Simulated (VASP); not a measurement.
# InPtSe (P2_13) in VASP: single point with LDA

Aim: the single point of InPtSe with LDA.

All numbers are computed with VASP 6.6.1; they aren't measurements. Logs are shortened: lines on timing, memory, paths and dates and some standing lists are left out, and cuts for length are marked.

## 1. The cell of the first run

The structure is cubic, space group P2_13 (No. 198). Conventional cell: a = 6.121 Å, b = 6.121 Å, c = 6.121 Å, α = 90.00°, β = 90.00°, γ = 90.00°. Pt (site symmetry 3) has 3 In at 2.55 Å and 3 Se at 2.55 Å within 3.4 Å. In (site symmetry 3) has 3 Pt at 2.55 Å and 7 Se at 2.56 to 3.45 Å within 3.5 Å. Se (site symmetry 3) has 3 Pt at 2.55 Å and 7 In at 2.56 to 3.45 Å within 3.5 Å.

## 2. Single point, LDA

INCAR

```
ALGO = Normal ; EDIFF = 1E-6
ENCUT = 520 ; ISIF = 2
ISMEAR = -5 ; LASPH = True
LCHARG = False ; LREAL = False
LWAVE = False ; NBANDS = 70
NELM = 100 ; PREC = Accurate
SIGMA = 0.1
```

KPOINTS

```
k-points
0
Gamma
  4 4 4
```

POSCAR

```
InPtSe
1.0
    6.1207060000      0.0000000000      0.0000000000
    0.0000000000      6.1207060000      0.0000000000
    0.0000000000      0.0000000000      6.1207060000
Pt In Se
4 4 4
Direct
    0.0001000000      0.0001000000      0.0001000000
    0.4999000000      0.9999000000      0.5001000000
    0.5001000000      0.4999000000      0.9999000000
    0.9999000000      0.5001000000      0.4999000000
    0.6208000000      0.6208000000      0.6208000000
    0.8792000000      0.3792000000      0.1208000000
    0.1208000000      0.8792000000      0.3792000000
    0.3792000000      0.1208000000      0.8792000000
    0.3789000000      0.3789000000      0.3789000000
    0.1211000000      0.6211000000      0.8789000000
    0.8789000000      0.1211000000      0.6211000000
    0.6211000000      0.8789000000      0.1211000000
```

Potentials or basis: VASP PAW LDA potentials, release 64 (Pt, In_d, Se).

Launch:

```sh
$ cat potpaw_LDA.64/Pt/POTCAR potpaw_LDA.64/In_d/POTCAR potpaw_LDA.64/Se/POTCAR > POTCAR
$ mpirun -np 1 vasp_std > vasp.out
```

OUTCAR:

```text
EDIFF = 1E-6
   ENCUT = 520
   ISIF = 2
   ISMEAR = -5
   LASPH = True
   LREAL = False
   NELM = 100
   PREC = Accurate

 ion  position               nearest neighbor table
   1  0.000  0.000  0.000-   6 2.55   7 2.55   8 2.55  10 2.55  11 2.55  12 2.55
   2  0.500  1.000  0.500-   5 2.55   7 2.55   8 2.55   9 2.55  11 2.55  12 2.55
   3  0.500  0.500  1.000-   5 2.55   6 2.55   8 2.55   9 2.55  10 2.55  12 2.55
   4  1.000  0.500  0.500-   5 2.55   6 2.55   7 2.55   9 2.55  10 2.55  11 2.55
   5  0.621  0.621  0.621-   2 2.55   3 2.55   4 2.55   9 2.56   7 3.75   8 3.75   6 3.75   6 3.75
                             8 3.75   7 3.75
   6  0.879  0.379  0.121-   1 2.55   3 2.55   4 2.55  10 2.56   7 3.75   8 3.75   5 3.75   5 3.75
                             7 3.75   8 3.75
   7  0.121  0.879  0.379-   1 2.55   2 2.55   4 2.55  11 2.56   6 3.75   8 3.75   5 3.75   8 3.75
                             6 3.75   5 3.75
   8  0.379  0.121  0.879-   1 2.55   2 2.55   3 2.55  12 2.56   6 3.75   7 3.75   5 3.75   7 3.75
                             5 3.75   6 3.75
   9  0.379  0.379  0.379-   2 2.55   3 2.55   4 2.55   5 2.56
  10  0.121  0.621  0.879-   1 2.55   3 2.55   4 2.55   6 2.56
  11  0.879  0.121  0.621-   1 2.55   2 2.55   4 2.55   7 2.56
  12  0.621  0.879  0.121-   1 2.55   2 2.55   3 2.55   8 2.56

  LATTYP: Found a simple cubic cell.
 ALAT       =     6.1207060000

  Lattice vectors:

 A1 = (   6.1207060000,   0.0000000000,   0.0000000000)
 A2 = (   0.0000000000,   6.1207060000,   0.0000000000)
 A3 = (   0.0000000000,   0.0000000000,   6.1207060000)

Analysis of symmetry for initial positions (statically):
=====================================================================
 Subroutine PRICEL returns:
 Original cell was already a primitive cell.

 Routine SETGRP: Setting up the symmetry group for a
 simple cubic supercell.

 Subroutine GETGRP returns: Found 12 space group operations
 (whereof  3 operations were pure point group operations)
 out of a pool of 48 trial point group operations.

The static configuration has the point symmetry C_3 .
 The point group associated with its full space group is T   .

Analysis of symmetry for dynamics (positions and initial velocities):
=====================================================================
 Subroutine PRICEL returns:
 Original cell was already a primitive cell.

 Routine SETGRP: Setting up the symmetry group for a
 simple cubic supercell.

 Subroutine GETGRP returns: Found 12 space group operations
 (whereof  3 operations were pure point group operations)
 out of a pool of 48 trial point group operations.

The dynamic configuration has the point symmetry C_3 .
 The point group associated with its full space group is T   .

 Subroutine INISYM returns: Found 12 space group operations
 (whereof  3 operations are pure point group operations),
 and found     1 'primitive' translations

----------------------------------------------------------------------------------------

                                     Primitive cell

  volume of cell :     229.3003

  direct lattice vectors                    reciprocal lattice vectors
     6.120706000  0.000000000  0.000000000     0.163379845  0.000000000  0.000000000
     0.000000000  6.120706000  0.000000000     0.000000000  0.163379845  0.000000000
     0.000000000  0.000000000  6.120706000     0.000000000  0.000000000  0.163379845

  length of vectors
     6.120706000  6.120706000  6.120706000     0.163379845  0.163379845  0.163379845

  position of ions in fractional coordinates (direct lattice)
     0.000100000  0.000100000  0.000100000
     0.499900000  0.999900000  0.500100000
     0.500100000  0.499900000  0.999900000
     0.999900000  0.500100000  0.499900000
     0.620800000  0.620800000  0.620800000
     0.879200000  0.379200000  0.120800000
     0.120800000  0.879200000  0.379200000
     0.379200000  0.120800000  0.879200000
     0.378900000  0.378900000  0.378900000
     0.121100000  0.621100000  0.878900000
     0.878900000  0.121100000  0.621100000
     0.621100000  0.878900000  0.121100000

  ion indices of the primitive-cell ions
   primitive index   ion index
                 1           1
                 2           2
                 3           3
                 4           4
                 5           5
                 6           6
                 7           7
                 8           8
                 9           9
                10          10
                11          11
                12          12

----------------------------------------------------------------------------------------

 KPOINTS: k-points

Automatic generation of k-mesh.
 Grid dimensions read from file:
 generate k-points for:    4    4    4

 Generating k-lattice:

  Cartesian coordinates                     Fractional coordinates (reciprocal lattice)
     0.040844961  0.000000000  0.000000000     0.250000000  0.000000000  0.000000000
     0.000000000  0.040844961  0.000000000     0.000000000  0.250000000  0.000000000
     0.000000000  0.000000000  0.040844961     0.000000000  0.000000000  0.250000000

  Length of vectors
     0.040844961  0.040844961  0.040844961

  Shift w.r.t. Gamma in fractional coordinates (k-lattice)
     0.000000000  0.000000000  0.000000000

 TETIRR: Found     45 inequivalent tetrahedra from      384

 Subroutine IBZKPT returns following result:
 ===========================================

 Found     11 irreducible k-points:

 Following reciprocal coordinates:
            Coordinates               Weight
  0.000000  0.000000  0.000000      1.000000
  0.250000  0.000000  0.000000      6.000000
  0.500000  0.000000  0.000000      3.000000
  0.250000  0.250000  0.000000     12.000000
  0.500000  0.250000  0.000000      6.000000
 -0.250000  0.500000  0.000000      6.000000
  0.500000  0.500000  0.000000      3.000000
  0.250000  0.250000  0.250000      8.000000
  0.500000  0.250000  0.250000     12.000000
  0.500000  0.500000  0.250000      6.000000
  0.500000  0.500000  0.500000      1.000000
   k-points           NKPTS =     11   k-points in BZ     NKDIM =     11   number of bands    NBANDS=     70
   number of dos      NEDOS =    301   number of ions     NIONS =     12
   total plane-waves  NPLWV = 110592
   dimension x,y,z NGX =    48 NGY =   48 NGZ =   48
   dimension x,y,z NGXF=    96 NGYF=   96 NGZF=   96
   ions per type =               4   4   4
   NGX,Y,Z   is equivalent  to a cutoff of  13.04, 13.04, 13.04 a.u.
   NGXF,Y,Z  is equivalent  to a cutoff of  26.07, 26.07, 26.07 a.u.
 SYSTEM =  unknown system
   PREC   = accura    normal or accurate (medium, high low for compatibility)
   ISTART =      0    job   : 0-new  1-cont  2-samecut
   ICHARG =      2    charge: 1-file 2-atom 10-const
   ISPIN  =      1    spin polarized calculation?
   LNONCOLLINEAR =      F non collinear calculations
   LSORBIT =      F    spin-orbit coupling
   LASPH  =      T    aspherical Exc in radial PAW
   ENCUT  =  520.0 eV  38.22 Ry    6.18 a.u.  11.38 11.38 11.38*2*pi/ulx,y,z
   NELM   =    100;   NELMIN=  2; NELMDL= -5     # of ELM steps
   EDIFF  = 0.1E-05   stopping-criterion for ELM
   LREAL  =      F    real-space projection
   EDIFFG = 0.1E-04   stopping-criterion for IOM
   NSW    =      0    number of steps for IOM
   IBRION =     -1    ionic relax: 0-MD 1-quasi-New 2-CG
   NFREE  =      0    steps in history (QN), initial steepest desc. (CG)
   ISIF   =      2    stress and relaxation
   ISYM   =      2    0-nonsym 1-usesym 2-fastsym
   POTIM  = 0.5000    time-step for ionic-motion
   TEBEG  =    0.0;   TEEND  =   0.0 temperature during run
   PSTRESS=    0.0 pullay stress
   NELECT =     116.0000    total number of electrons
   NUPDOWN=      -1.0000    fix difference up-down
   EMIN   =  10.00;   EMAX   =-10.00  energy-range for DOS
   EFERMI =   0.00;   METHOD = LEGACY
   ISMEAR =    -5;   SIGMA  =   0.10  broadening in eV -4-tet -1-fermi 0-gaus
   EFERMI_NEDOS =   21; number of points for ismear=-14 and -15
   IALGO  =     38    algorithm
   IMIX   =      4    mixing-type and parameters
     AMIX     =   0.40;   BMIX     =  1.00
     AMIX_MAG =   1.60;   BMIX_MAG =  1.00
  volume/ion in A,a.u.               =      19.11       128.95
  Fermi-wavevector in a.u.,A,eV,Ry     =   1.304446  2.465045 23.151379  1.701578
  Thomas-Fermi vector in A             =   2.435381
   LORBIT       =      0    0 simple, 1 ext, 2 COOP (PROOUT), +10 PAW based schemes
   GGA     = CA    functional components
   LHFCALC =     F    Hartree Fock is set to
   AEXX    =    0.0000 exact exchange contribution
   IVDW    =     0    specifies the selected vdW correction
   LEPSILON=     F    determine dielectric tensor
   LRPA    =     F    only Hartree local field effects (RPA)
 non-spin polarized calculation
 Fermi weights with tetrahedron method with Bloechl corrections
  energy-cutoff  :      520.00
  volume of cell :      229.30
 maximum number of plane-waves:      6216
 NGX is ok and might be reduce to    48

 number of electron     116.0000002 magnetization

 Free energy of the ion-electron system (eV)
  ---------------------------------------------------
  ext. energy  EPLUGINS =         0.00000000
  ---------------------------------------------------
  free energy    TOTEN  =       -63.06513973 eV

  energy without entropy =      -63.06513973  energy(sigma->0) =      -63.06513973

 E-fermi :   8.0921     XC(G=0): -11.6373

 val. band max:        8.1251780728   @ k =   0.5000   0.5000   0.2500
 cond. band min:       8.0079370272   @ k =   0.5000   0.0000   0.0000
 fundamental gap:     -0.1172410457
 Fermi energy:         8.0921132191

 k-point     1 :       0.0000    0.0000    0.0000
  band No.  band energies     occupation
      1      -6.6362      2.00000
      2      -6.2138      2.00000
      3      -6.2138      2.00000
      4      -6.2138      2.00000
      5      -5.9064      2.00000
      6      -5.9064      2.00000
[... 792 lines left out ...]
     69      13.0102      0.00000
     70      13.0102      0.00000

------------------------ aborting loop because EDIFF is reached ----------------------------------------

  FORCE on cell =-STRESS in cart. coord.  units (eV):
  Direction    XX          YY          ZZ          XY          YZ          ZX
  --------------------------------------------------------------------------------------
  -------------------------------------------------------------------------------------
  Total       14.4147005     14.4147005     14.4147005      0.0000000      0.0000000      0.0000000
  in kB      100.7190566    100.7190566    100.7190566      0.0000000      0.0000000      0.0000000
  external PRESSURE =     100.7190566 kB  Pullay stress =       0.0000000 kB

 VOLUME and BASIS-vectors are now :
 -----------------------------------------------------------------------------
  energy-cutoff  :      520.00
  volume of cell :      229.30
      direct lattice vectors                 reciprocal lattice vectors
     6.120706000  0.000000000  0.000000000     0.163379845  0.000000000  0.000000000
     0.000000000  6.120706000  0.000000000     0.000000000  0.163379845  0.000000000
     0.000000000  0.000000000  6.120706000     0.000000000  0.000000000  0.163379845

 POSITION                                       TOTAL-FORCE (eV/Angst)
 -----------------------------------------------------------------------------------
      0.00061      0.00061      0.00061        -1.188210     -1.188210     -1.188210
      3.05974      6.12009      3.06097         1.188210      1.188210     -1.188210
      3.06097      3.05974      6.12009        -1.188210      1.188210      1.188210
      6.12009      3.06097      3.05974         1.188210     -1.188210      1.188210
      3.79973      3.79973      3.79973         0.107369      0.107369      0.107369
      5.38132      2.32097      0.73938        -0.107369     -0.107369      0.107369
      0.73938      5.38132      2.32097         0.107369     -0.107369     -0.107369
      2.32097      0.73938      5.38132        -0.107369      0.107369     -0.107369
      2.31914      2.31914      2.31914        -0.568376     -0.568376     -0.568376
      0.74122      3.80157      5.37949         0.568376      0.568376     -0.568376
      5.37949      0.74122      3.80157        -0.568376      0.568376      0.568376
      3.80157      5.37949      0.74122         0.568376     -0.568376      0.568376
 -----------------------------------------------------------------------------------
    total drift:                               -0.000000     -0.000000     -0.000000

  FREE ENERGIE OF THE ION-ELECTRON SYSTEM (eV)
  ---------------------------------------------------
  free  energy   TOTEN  =       -63.0651397290 eV

  energy  without entropy=      -63.0651397290  energy(sigma->0) =      -63.06513973
```

Run time: 3.1 min. Hardware: 1 thread of Intel Xeon Platinum 8259CL at 2.50GHz (Skylake/Cascade Lake), shared host; peak memory 0.35 GiB.

Results:

- Free energy: -63.0651 eV
- Pressure: 10.1 GPa
- Largest force: 2.058 eV/Å
- Band gap on the k mesh: zero (bands 58 and 59 overlap by 0.33 eV)

Forces on the atoms (eV/Å):
```
Pt  -1.188 -1.188 -1.188
Pt   1.188  1.188 -1.188
Pt  -1.188  1.188  1.188
Pt   1.188 -1.188  1.188
In   0.107  0.107  0.107
In  -0.107 -0.107  0.107
In   0.107 -0.107 -0.107
In  -0.107  0.107 -0.107
Se  -0.568 -0.568 -0.568
Se   0.568  0.568 -0.568
Se  -0.568  0.568  0.568
Se   0.568 -0.568  0.568
```

Levels at points of the mesh, in eV from the Fermi level:
```tsv
k point	band 54	band 55	band 56	band 57	band 58	band 59	band 60	band 61	band 62	band 63
(0.00, 0.00, 0.00)	-1.84	-1.31	-1.31	-1.31	0.25	0.25	0.25	1.67	1.67	1.67
(0.50, 0.00, 0.00)	-1.19	-0.97	-0.97	-0.50	-0.50	-0.08	-0.08	1.91	1.91	3.61
(0.50, 0.50, 0.00)	-1.31	-1.08	-1.08	-0.02	-0.02	0.39	0.39	2.89	2.89	2.97
(0.50, 0.50, 0.50)	-0.56	-0.56	-0.56	0.14	0.14	0.14	0.14	2.14	2.14	2.14
```

Caveat: the cell stands under pressure; spin-orbit coupling is left out, which moves the levels of the heavy elements; forces of over 1 eV/Å act on the atoms, so gaps and moduli don't describe the material at rest; tetrahedron occupations give inexact forces and stress in metals.
